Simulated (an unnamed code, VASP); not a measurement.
## Two plane-wave programs on Ru

POSCAR

```
Ru
1.0
    2.7058000000      0.0000000000      0.0000000000
   -1.3529000000      2.3432915376      0.0000000000
    0.0000000000      0.0000000000      4.2819000000
Ru
2
Direct
    0.6666666667      0.3333333333      0.7500000000
    0.3333333333      0.6666666667      0.2500000000
```

The input INCAR.step1:

```
SYSTEM = Ru
ALGO = Normal
EDIFF = 1E-5
ENCUT = 520
GGA = PE
ISIF = 2
ISMEAR = -1
LASPH = .TRUE.
LCHARG = .FALSE.
LREAL = .FALSE.
LWAVE = .TRUE.
NBANDS = 21
NELM = 80
PREC = Accurate
SIGMA = 0.05
```

INCAR.step2

```
SYSTEM = Ru
AEXX = 0.25
ALGO = Normal
EDIFF = 1E-6
ENCUT = 520
GGA = PE
ISIF = 2
ISMEAR = -1
ISTART = 1
LASPH = .TRUE.
LCHARG = .FALSE.
LHFCALC = .TRUE.
LREAL = .FALSE.
LWAVE = .FALSE.
NBANDS = 21
NELM = 80
PREC = Accurate
PRECFOCK = Normal
SIGMA = 0.05
```

Contents of KPOINTS:

```
k-points
0
G
  6 6 4
  0 0 0
```

Contents of input.yaml:

```yaml
crystal:
  lattice:
    - [2.7058, 0.0, 0.0]
    - [-1.3529, 2.3432915376, 0.0]
    - [0.0, 0.0, 4.2819]
  atoms:
    - { symbol: Ru, position: [0.6666666667, 0.3333333333, 0.75] }
    - { symbol: Ru, position: [0.3333333333, 0.6666666667, 0.25] }
hamiltonian:
  xc: pbe0
  pseudopotentials: { kind: paw }
kpoints:
  mp_grid: { grid: [6, 6, 4] }
scf:
  occupations: { method: fermi_dirac, width: 0.05 }
output:
  forces: true
  stress: true
  eigenvalues: true
```

Alike in both runs: task single point; functional PBE0; k mesh 6 × 6 × 4; occupations fermi-dirac, width 0.05 eV; no spin polarisation.

|  | VASP | unnamed code |
| --- | --- | --- |
| version | VASP 6.6.1 | unnamed code |
| potentials or method | VASP PAW PBE potentials, release 64 (Ru_pv) | unnamed-code PAW |
| plane-wave cutoff (eV) | 520 | 420 |
| valence electrons in the cell | 28 | 32 |

```tsv
	VASP	unnamed code	unnamed code less VASP
gap on the k mesh at the Fermi level (eV)	none	none	-
pressure (GPa)	-8.4	-8.9	-0.44
traceless stress, the component that is largest in VASP (GPa)	-6.41	-6.42	-0.015
```

A gap of «none» marks a metal or a gap that the smearing closes. VASP's potentials hold 28 valence electrons a cell and the unnamed code's 32, so a difference there can come from the potentials and not from the codes.

The k mesh is coarse, so the values compare programs but aren't converged.

Run times:

- unnamed code: 12 s of wall time on 2 threads of an Arm Neoverse V1, started by `dft run input.yaml --threads 2 --pin off --max-ram 5632MiB --backend cpu --events-out ev --progress --plain --runs-dir out`.

Each run was timed once on a host shared with other jobs, which can slow it. A time includes anything else that the run computed. The unnamed code was a development build. These times show the scale of the cost.
